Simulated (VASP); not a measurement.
**NaCu: relaxation of cell and atoms with PBE**

The system is NaCu.

```
Na Cu
1.0
     0.00000    2.57161    2.57161
     2.57161    0.00000    2.57161
     2.57161    2.57161    0.00000
Na Cu
1 1
Direct
  0.00000 0.00000 0.00000
  0.50000 0.50000 0.50000
```

```
Program                : VASP 6.6.1
Task                   : relaxation of cell and atoms
Functional             : PBE
Potentials or basis    : VASP PAW PBE potentials, release 64 (Na_sv, Cu_sv_GW)
Cutoff                 : 1130 eV
k mesh                 : 6 × 6 × 6
Occupations            : gaussian, width 0.1 eV
Spin                   : no spin polarisation
Dipole correction      : no
Further INCAR settings : ALGO = Normal; EDIFF = 1e-07; IBRION = 2; EDIFFG = -0.04; NSW = 90; ISIF = 3
```

* Relaxed volume: 24.61 Å³/atom
* Relaxed cell: a = 4.114 Å, b = 4.114 Å, c = 4.114 Å, α = 60.00°, β = 60.00°, γ = 60.00°
* Space group after relaxing (to 0.1 Å): Fm-3m (No. 225)
* Energy gained by relaxing: 228.5 meV/atom
* Ionic steps: 6
* Pressure after relaxing: 0.1 GPa
* Band gap on the k mesh: zero (bands 14 and 15 overlap by 0.05 eV)

The path:
```csv
step,energy change (eV),largest force (eV/Å),pressure (GPa),volume (Å³)
1,0.0000,0.0000,13.20,34.01
2,-0.3677,0.0000,3.80,41.39
3,-0.4412,0.0000,1.42,45.77
4,-0.4296,0.0000,-1.38,55.44
5,-0.4569,0.0000,-0.30,50.05
6,-0.4570,0.0000,0.12,49.22
```

Final structure:
```xyz
2
Lattice="0.0000 2.9088 2.9088 2.9088 0.0000 2.9088 2.9088 2.9088 0.0000" Properties=species:S:1:pos:R:3 pbc="T T T"
Na    0.0000    0.0000    0.0000
Cu    2.9088    2.9088    2.9088
```

Levels at points of the mesh, in eV from the Fermi level:
| k point | band 12 | band 13 | band 14 | band 15 | band 16 | band 17 |
| --- | --- | --- | --- | --- | --- | --- |
| (0.00, 0.00, 0.00) | -1.44 | -1.40 | -1.40 | 7.81 | 7.81 | 7.81 |
| (0.50, 0.00, 0.00) | -1.28 | -1.28 | -0.75 | -0.09 | 6.39 | 6.39 |
| (0.50, 0.50, 0.00) | -1.25 | -1.25 | -0.10 | 0.59 | 4.31 | 4.31 |

Run time: 3 min on 1 thread of AMD EPYC 7R13 Processor (Zen 3) (shared host), peak memory 0.24 GiB.

Caveat: the volume moved by over 15 % at a fixed basis, so the end points are rough.
